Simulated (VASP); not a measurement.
# HfS2 in VASP: single point with PBE+D3(BJ)

Aim: the single point of HfS2 with PBE+D3(BJ).

All numbers are computed with VASP 6.6.1; they aren't measurements. Logs are shortened: lines on timing, memory, paths and dates and some standing lists are left out, and cuts for length are marked.

### 1 The cell of the first run

The cell holds a slab with vacuum, 12 atoms: a = 7.236 Å, b = 7.236 Å, c = 31.274 Å, α = 90.00°, β = 90.00°, γ = 120.00°.

### 2 Single point, PBE+D3(BJ)

Input file INCAR:

```
ALGO = Normal
DIPOL = 0.5 0.5 0.734
EDIFF = 1E-6
ENCUT = 400
GGA = PE
GGA_COMPAT = F
IDIPOL = 3
ISIF = 2
ISMEAR = 0
IVDW = 12
LASPH = T
LCHARG = F
LDIPOL = T
LREAL = F
LWAVE = F
NBANDS = 56
NELM = 120
NELMDL = -8
PREC = Accurate
SIGMA = 0.04
```

Input file KPOINTS:

```
k-points
0
Gamma
  6 6 1
```

Input file POSCAR:

```
HfS2
1.0
    7.2357087372      0.0000000000      0.0000000000
   -3.6178543686      6.2663075808      0.0000000000
    0.0000000000      0.0000000000     31.2743398752
S Hf
8 4
Direct
    0.5488950247      0.3103101843      0.6865521971
    0.5468327046      0.8100135071      0.6865521971
    0.0471293818      0.3082478642      0.6865521971
    0.0476190370      0.8095238519      0.6873395588
    0.7142857037      0.1428571852      0.7818137215
    0.7144676267      0.6423468469      0.7808531991
    0.2135934424      0.1426752622      0.7808531991
    0.2147960420      0.6435494465      0.7808531991
    0.3838188258      0.9780262442      0.7353460723
    0.3809523704      0.4761905185      0.7348679394
    0.8791166447      0.9772212482      0.7353460723
    0.8799216407      0.4733240631      0.7353460723
```

Potentials or basis: VASP PAW PBE potentials, release 64 (S, Hf_pv).

Started as:

```sh
cat potpaw_PBE.64/S/POTCAR potpaw_PBE.64/Hf_pv/POTCAR > POTCAR
mpirun -np 1 vasp_std > vasp.out
```

OUTCAR:

```text
EDIFF = 1E-6
   ENCUT = 400
   GGA = PE
   ISIF = 2
   ISMEAR = 0
   IVDW = 12
   LASPH = T
   LREAL = F
   NELM = 120
   NELMDL = -8
   PREC = Accurate
 IVDW          = 12

 ion  position               nearest neighbor table
   1  0.549  0.310  0.687-  12 2.58  10 2.58   9 2.58
   2  0.547  0.810  0.687-   9 2.58  10 2.58  11 2.58
   3  0.047  0.308  0.687-  11 2.58  10 2.58  12 2.58
   4  0.048  0.810  0.687-  11 2.59   9 2.59  12 2.59
   5  0.714  0.143  0.782-   9 2.53  12 2.53  11 2.53
   6  0.714  0.642  0.781-  12 2.53  11 2.54  10 2.54
   7  0.214  0.143  0.781-  11 2.53   9 2.54  10 2.54
   8  0.215  0.644  0.781-   9 2.53  12 2.54  10 2.54
   9  0.384  0.978  0.735-   5 2.53   8 2.53   7 2.54   2 2.58   1 2.58   4 2.59  12 3.59  11 3.59
                            10 3.62  10 3.62  12 3.65  11 3.65
  10  0.381  0.476  0.735-   6 2.54   7 2.54   8 2.54   1 2.58   3 2.58   2 2.58   9 3.62  11 3.62
                            12 3.62  11 3.62  12 3.62   9 3.62
  11  0.879  0.977  0.735-   5 2.53   7 2.53   6 2.54   3 2.58   2 2.58   4 2.59  12 3.59   9 3.59
                            10 3.62  10 3.62  12 3.65   9 3.65
  12  0.880  0.473  0.735-   5 2.53   6 2.53   8 2.54   1 2.58   3 2.58   4 2.59   9 3.59  11 3.59
                            10 3.62  10 3.62  11 3.65   9 3.65

  LATTYP: Found a hexagonal cell.
 ALAT       =     7.2357087372
 C/A-ratio  =     4.3222220533

  Lattice vectors:

 A1 = (   7.2357087372,   0.0000000000,   0.0000000000)
 A2 = (  -3.6178543686,   6.2663075808,   0.0000000000)
 A3 = (   0.0000000000,   0.0000000000,  31.2743398752)

Analysis of symmetry for initial positions (statically):
=====================================================================
 Subroutine PRICEL returns:
 Original cell was already a primitive cell.

 Routine SETGRP: Setting up the symmetry group for a
 hexagonal supercell.

 Subroutine GETGRP returns: Found  3 space group operations
 (whereof  1 operations were pure point group operations)
 out of a pool of 24 trial point group operations.

The static configuration has the point symmetry C_1 .
 The point group associated with its full space group is C_3 .

Analysis of symmetry for dynamics (positions and initial velocities):
=====================================================================
 Subroutine PRICEL returns:
 Original cell was already a primitive cell.

 Routine SETGRP: Setting up the symmetry group for a
 hexagonal supercell.

 Subroutine GETGRP returns: Found  3 space group operations
 (whereof  1 operations were pure point group operations)
 out of a pool of 24 trial point group operations.

The dynamic configuration has the point symmetry C_1 .
 The point group associated with its full space group is C_3 .

 Subroutine INISYM returns: Found  3 space group operations
 (whereof  1 operations are pure point group operations),
 and found     1 'primitive' translations

----------------------------------------------------------------------------------------

                                     Primitive cell

  volume of cell :    1418.0154

  direct lattice vectors                    reciprocal lattice vectors
     7.235708737  0.000000000  0.000000000     0.138203462  0.079791806  0.000000000
    -3.617854369  6.266307581  0.000000000     0.000000000  0.159583612  0.000000000
     0.000000000  0.000000000 31.274339875     0.000000000  0.000000000  0.031975095

  length of vectors
     7.235708737  7.235708737 31.274339875     0.159583612  0.159583612  0.031975095

  position of ions in fractional coordinates (direct lattice)
     0.548895025  0.310310184  0.686552197
     0.546832705  0.810013507  0.686552197
     0.047129382  0.308247864  0.686552197
     0.047619037  0.809523852  0.687339559
     0.714285704  0.142857185  0.781813722
     0.714467627  0.642346847  0.780853199
     0.213593442  0.142675262  0.780853199
     0.214796042  0.643549447  0.780853199
     0.383818826  0.978026244  0.735346072
     0.380952370  0.476190518  0.734867939
     0.879116645  0.977221248  0.735346072
     0.879921641  0.473324063  0.735346072

  ion indices of the primitive-cell ions
   primitive index   ion index
                 1           1
                 2           2
                 3           3
                 4           4
                 5           5
                 6           6
                 7           7
                 8           8
                 9           9
                10          10
                11          11
                12          12

----------------------------------------------------------------------------------------

 KPOINTS: k-points

Automatic generation of k-mesh.
 Grid dimensions read from file:
 generate k-points for:    6    6    1

 Generating k-lattice:

  Cartesian coordinates                     Fractional coordinates (reciprocal lattice)
     0.023033910  0.013298634  0.000000000     0.166666667 -0.000000000  0.000000000
     0.000000000  0.026597269  0.000000000     0.000000000  0.166666667  0.000000000
     0.000000000  0.000000000  0.031975095     0.000000000  0.000000000  1.000000000

  Length of vectors
     0.026597269  0.026597269  0.031975095

  Shift w.r.t. Gamma in fractional coordinates (k-lattice)
     0.000000000  0.000000000  0.000000000

 Subroutine IBZKPT returns following result:
 ===========================================

 Found      8 irreducible k-points:

 Following reciprocal coordinates:
            Coordinates               Weight
  0.000000  0.000000  0.000000      1.000000
  0.166667  0.000000  0.000000      6.000000
  0.333333  0.000000  0.000000      6.000000
  0.500000  0.000000  0.000000      3.000000
  0.166667  0.166667  0.000000      6.000000
  0.333333  0.166667  0.000000      6.000000
 -0.333333  0.500000  0.000000      6.000000
  0.333333  0.333333  0.000000      2.000000
   k-points           NKPTS =      8   k-points in BZ     NKDIM =      8   number of bands    NBANDS=     56
   number of dos      NEDOS =    301   number of ions     NIONS =     12
   total plane-waves  NPLWV = 483840
   dimension x,y,z NGX =    48 NGY =   48 NGZ =  210
   dimension x,y,z NGXF=    96 NGYF=   96 NGZF=  420
   ions per type =               8   4
   NGX,Y,Z   is equivalent  to a cutoff of  11.03, 11.03, 11.16 a.u.
   NGXF,Y,Z  is equivalent  to a cutoff of  22.06, 22.06, 22.33 a.u.
 SYSTEM =  unknown system
   PREC   = accura    normal or accurate (medium, high low for compatibility)
   ISTART =      0    job   : 0-new  1-cont  2-samecut
   ICHARG =      2    charge: 1-file 2-atom 10-const
   ISPIN  =      1    spin polarized calculation?
   LNONCOLLINEAR =      F non collinear calculations
   LSORBIT =      F    spin-orbit coupling
   LASPH  =      T    aspherical Exc in radial PAW
   ENCUT  =  400.0 eV  29.40 Ry    5.42 a.u.  11.80 11.80 51.00*2*pi/ulx,y,z
   NELM   =    120;   NELMIN=  2; NELMDL= -8     # of ELM steps
   EDIFF  = 0.1E-05   stopping-criterion for ELM
   LREAL  =      F    real-space projection
   EDIFFG = 0.1E-04   stopping-criterion for IOM
   NSW    =      0    number of steps for IOM
   IBRION =     -1    ionic relax: 0-MD 1-quasi-New 2-CG
   NFREE  =      0    steps in history (QN), initial steepest desc. (CG)
   ISIF   =      2    stress and relaxation
   ISYM   =      2    0-nonsym 1-usesym 2-fastsym
   POTIM  = 0.5000    time-step for ionic-motion
   TEBEG  =    0.0;   TEEND  =   0.0 temperature during run
   PSTRESS=    0.0 pullay stress
   NELECT =      88.0000    total number of electrons
   NUPDOWN=      -1.0000    fix difference up-down
   EMIN   =  10.00;   EMAX   =-10.00  energy-range for DOS
   EFERMI =   0.00;   METHOD = LEGACY
   ISMEAR =     0;   SIGMA  =   0.04  broadening in eV -4-tet -1-fermi 0-gaus
   EFERMI_NEDOS =   21; number of points for ismear=-14 and -15
   IALGO  =     38    algorithm
   IMIX   =      4    mixing-type and parameters
     AMIX     =   0.40;   BMIX     =  1.00
     AMIX_MAG =   1.60;   BMIX_MAG =  1.00
  volume/ion in A,a.u.               =     118.17       797.44
  Fermi-wavevector in a.u.,A,eV,Ry     =   0.648150  1.224826  5.715783  0.420098
  Thomas-Fermi vector in A             =   1.716689
   LORBIT       =      0    0 simple, 1 ext, 2 COOP (PROOUT), +10 PAW based schemes
   GGA     = PE    functional components
   LHFCALC =     F    Hartree Fock is set to
   AEXX    =    0.0000 exact exchange contribution
   IVDW    =    12    specifies the selected vdW correction
   LEPSILON=     F    determine dielectric tensor
   LRPA    =     F    only Hartree local field effects (RPA)
 non-spin polarized calculation
 Gauss-broadening in eV      SIGMA  =   0.04
  energy-cutoff  :      400.00
  volume of cell :     1418.02
 maximum number of plane-waves:     25789
   NGX = 23   NGY = 23   NGZ =103

 number of electron      87.9999995 magnetization

 dipolmoment           0.000000      0.000000     -0.066813 electrons x Angstroem

 Free energy of the ion-electron system (eV)
  ---------------------------------------------------
  ext. energy  EPLUGINS =         0.00000000
  ---------------------------------------------------
  free energy    TOTEN  =       -91.58935404 eV

  energy without entropy =      -91.58935404  energy(sigma->0) =      -91.58935404

 E-fermi :  -4.2681     XC(G=0):  -2.1475

 val. band max:       -4.5075865928   @ k =   0.0000   0.0000   0.0000
 cond. band min:      -3.3607942961   @ k =   0.0000   0.0000   0.0000
 fundamental gap:      1.1467922967
 Fermi energy:        -4.2680736250

 k-point     1 :       0.0000    0.0000    0.0000
  band No.  band energies     occupation
      1     -35.3160      2.00000
      2     -35.3160      2.00000
      3     -35.3126      2.00000
      4     -35.2265      2.00000
      5     -35.1920      2.00000
      6     -35.1848      2.00000
[... 48 lines left out ...]
     55      -0.2518      0.00000
     56      -0.2518      0.00000

 k-point     2 :       0.1667    0.0000    0.0000
  band No.  band energies     occupation
      1     -35.3088      2.00000
      2     -35.3068      2.00000
      3     -35.3017      2.00000
      4     -35.2240      2.00000
      5     -35.1931      2.00000
      6     -35.1863      2.00000
[... 48 lines left out ...]
     55      -0.3049      0.00000
     56      -0.3021      0.00000

 k-point     3 :       0.3333    0.0000    0.0000
  band No.  band energies     occupation
      1     -35.2915      2.00000
      2     -35.2883      2.00000
      3     -35.2675      2.00000
      4     -35.2175      2.00000
      5     -35.1981      2.00000
      6     -35.1929      2.00000
[... 48 lines left out ...]
     55      -0.3450      0.00000
     56      -0.3411      0.00000

 k-point     4 :       0.5000    0.0000    0.0000
  band No.  band energies     occupation
      1     -35.2800      2.00000
      2     -35.2758      2.00000
      3     -35.2239      2.00000
      4     -35.2184      2.00000
      5     -35.2103      2.00000
      6     -35.2037      2.00000
[... 48 lines left out ...]
     55      -0.3618      0.00000
     56      -0.3572      0.00000

 k-point     5 :       0.1667    0.1667    0.0000
  band No.  band energies     occupation
      1     -35.2984      2.00000
      2     -35.2857      2.00000
      3     -35.2841      2.00000
      4     -35.2195      2.00000
      5     -35.1961      2.00000
      6     -35.1953      2.00000
[... 48 lines left out ...]
     55      -0.3135      0.00000
     56      -0.2848      0.00000

 k-point     6 :       0.3333    0.1667    0.0000
  band No.  band energies     occupation
      1     -35.2797      2.00000
      2     -35.2666      2.00000
      3     -35.2459      2.00000
      4     -35.2228      2.00000
      5     -35.2124      2.00000
      6     -35.2010      2.00000
[... 48 lines left out ...]
     55      -0.5024      0.00000
     56      -0.2638      0.00000

 k-point     7 :      -0.3333    0.5000    0.0000
  band No.  band energies     occupation
      1     -35.2797      2.00000
      2     -35.2666      2.00000
      3     -35.2459      2.00000
      4     -35.2227      2.00000
      5     -35.2124      2.00000
      6     -35.2009      2.00000
[... 48 lines left out ...]
     55      -0.5025      0.00000
     56      -0.2638      0.00000

 k-point     8 :       0.3333    0.3333    0.0000
  band No.  band energies     occupation
      1     -35.2576      2.00000
      2     -35.2544      2.00000
      3     -35.2385      2.00000
      4     -35.2315      2.00000
      5     -35.2298      2.00000
      6     -35.2080      2.00000
[... 48 lines left out ...]
     55      -0.4363      0.00000
     56      -0.4012      0.00000

------------------------ aborting loop because EDIFF is reached ----------------------------------------

 vacuum level on the upper side and lower side of the slab       (xc-potential included)        -0.135         0.126

 Edisp (eV)   -2.72991

 E8    (eV) :    -1.2537

  FORCE on cell =-STRESS in cart. coord.  units (eV):
  Direction    XX          YY          ZZ          XY          YZ          ZX
  --------------------------------------------------------------------------------------
  -------------------------------------------------------------------------------------
  Total      -2.36523    -2.36523    -3.70739    -0.00000     0.00000     0.00000
  in kB      -2.67241    -2.67241    -4.18888    -0.00000     0.00000     0.00000
  external pressure =       -3.18 kB  Pullay stress =        0.00 kB

 VOLUME and BASIS-vectors are now :
 -----------------------------------------------------------------------------
  energy-cutoff  :      400.00
  volume of cell :     1418.02
      direct lattice vectors                 reciprocal lattice vectors
     7.235708737  0.000000000  0.000000000     0.138203462  0.079791806  0.000000000
    -3.617854369  6.266307581  0.000000000     0.000000000  0.159583612  0.000000000
     0.000000000  0.000000000 31.274339875     0.000000000  0.000000000  0.031975095

 POSITION                                       TOTAL-FORCE (eV/Angst)
 -----------------------------------------------------------------------------------
      2.84899      1.94450     21.47147        -0.003065     -0.035385      0.664382
      1.02621      5.07579     21.47147         0.032177      0.015038      0.664382
     -0.77418      1.93158     21.47147        -0.029112      0.020347      0.664382
     -2.58418      5.07273     21.49609        -0.000000      0.000000      0.623445
      4.65153      0.89519     24.45071        -0.000000      0.000000      0.030142
      2.84576      4.02514     24.42067        -0.057517     -0.015903      0.075020
      1.02932      0.89405     24.42067         0.014986      0.057763      0.075020
     -0.77407      4.03268     24.42067         0.042531     -0.041860      0.075020
     -0.76116      6.12861     22.99746        -0.259888     -0.158014     -0.752675
      1.03367      2.98396     22.98251        -0.000000      0.000000     -0.613768
      2.82559      6.12357     22.99746         0.266788     -0.146063     -0.752675
      4.65444      2.96599     22.99746        -0.006900      0.304077     -0.752675
 -----------------------------------------------------------------------------------
    total drift:                               -0.000019     -0.000022     -0.001112

  FREE ENERGIE OF THE ION-ELECTRON SYSTEM (eV)
  ---------------------------------------------------
  free  energy   TOTEN  =       -94.3192630648 eV

  energy  without entropy=      -94.3192630648  energy(sigma->0) =      -94.31926306

 vacuum level on the upper side and lower side of the slab         1.663         1.930
```

Run time: 21 min. Hardware: 1 thread of AMD EPYC 7R13 (Zen 3), shared host; peak memory 1 GiB.

What came out:

* Free energy: -94.3193 eV
* Largest force: 0.812 eV/Å
* Band gap on the k mesh: 1.15 eV
* Dispersion energy per atom: -0.227 eV

Forces in eV/Å, atoms in the order of the input:
```
S   -0.003 -0.035  0.664
S    0.032  0.015  0.664
S   -0.029  0.020  0.664
S    0.000  0.000  0.623
S    0.000  0.000  0.030
S   -0.058 -0.016  0.075
S    0.015  0.058  0.075
S    0.043 -0.042  0.075
Hf  -0.260 -0.158 -0.753
Hf   0.000  0.000 -0.614
Hf   0.267 -0.146 -0.753
Hf  -0.007  0.304 -0.753
```

Levels at points of the mesh, in eV from the valence-band top:
```csv
k point,band 40,band 41,band 42,band 43,band 44,band 45,band 46,band 47,band 48,band 49
"(0.00, 0.00, 0.00)",-1.02,-1.02,-0.98,0.00,0.00,1.15,1.15,1.15,2.05,2.05
"(0.50, 0.00, 0.00)",-1.28,-0.88,-0.85,-0.66,-0.61,1.57,1.61,2.55,2.59,2.98
```

Caveat: spin-orbit coupling is left out, which moves the levels of the heavy elements.
